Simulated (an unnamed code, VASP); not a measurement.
One calculation of Rb3Ag, two programs

```xyz
4
Lattice="5.0150 0.0000 0.0000 -2.5075 4.3431 0.0000 0.0000 0.0000 12.9131" Properties=species:S:1:pos:R:3 pbc="T T T"
Rb    2.5075    1.4477   10.6911
Rb    2.5075    1.4477    2.2219
Rb    0.0000    2.8954    6.4565
Ag    0.0000    0.0000    0.0000
```

Alike in both runs: functional PBE; k mesh 12 × 12 × 4; occupations gaussian, width 0.1 eV; no spin polarisation.

The unnamed code relaxed the structure, and its values are those at the end. VASP's run is a single point on that final structure, the one shown.

|  | VASP | unnamed code |
| --- | --- | --- |
| version | VASP 6.6.1 | unnamed code |
| potentials or method | VASP PAW PBE potentials, release 64 (Rb_sv, Ag) | scalar-relativistic, plane waves, PAW |
| plane-wave cutoff (eV) | 520 | 420 |
| valence electrons in the cell | 38 | 46 |

|  | VASP | unnamed code | unnamed code less VASP |
| --- | --- | --- | --- |
| gap on the k mesh at the Fermi level (eV) | none | none | - |
| pressure (GPa) | 0.0 | 0.0 | 0.00 |

A gap of «none» marks a metal or a gap that the smearing closes. VASP's potentials hold 38 valence electrons a cell and the unnamed code's 46, so a difference there can come from the potentials and not from the codes.

How long it took:

|  | unnamed code | VASP |
| --- | --- | --- |
| wall time | 73 s | not given |
| run on | 1 thread | 1 core |
| processor | Intel Xeon Platinum 8259CL (Skylake/Cascade Lake) | virtual AMD Turin |
| launch command | `dft run input.yaml --threads 1 --pin off --max-ram 3072MiB --backend cpu --events-out ev --progress --plain --runs-dir out` | `mpirun -np 1 vasp_std > vasp.out` |

Each run was timed once on a host shared with other jobs, which can slow it. The unnamed code's time covers its whole relaxation, of 2 steps. The unnamed code was a development build.
